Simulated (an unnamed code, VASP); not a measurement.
PbS: VASP beside the unnamed code

```
CELL_PARAMETERS angstrom
0.00000 2.98724 2.98724
2.98724 0.00000 2.98724
2.98724 2.98724 0.00000
ATOMIC_POSITIONS crystal
Pb 0.00000 0.00000 0.00000
S 0.50000 0.50000 0.50000
```

Alike in both runs: task single point; functional r2SCAN; k mesh 8 × 8 × 8; no spin polarisation.

|  | VASP | unnamed code |
| --- | --- | --- |
| version | VASP 6.6.1 | unnamed code |
| potentials or method | VASP PAW PBE potentials, release 64 (Pb_d, S) | plane waves, PAW |
| plane-wave cutoff (eV) | 550 | 500 |
| occupations | gaussian, width 0.01 eV | fixed |
| valence electrons in the cell | 20 | 20 |

```tsv
	VASP	unnamed code	unnamed code less VASP
gap on the k mesh at the Fermi level (eV)	0.70	0.69	-0.010
pressure (GPa)	0.0	0.0	+0.01
```

VASP's potentials were made for PBE, not for r2SCAN.

Spin-orbit coupling is off throughout.

Cost of the runs:

- unnamed code: 6.6 s of wall time on 2 threads of an Intel Xeon at 2.5 GHz (Skylake/Cascade Lake), started by `dft run input.yaml --threads 2 --pin off --max-ram 3686MiB --backend cpu --events-out ev --progress --plain --runs-dir out`.

Each time is that of a single run on a shared host, so it is rough. A time includes anything else that the run computed. The unnamed code was a development build.
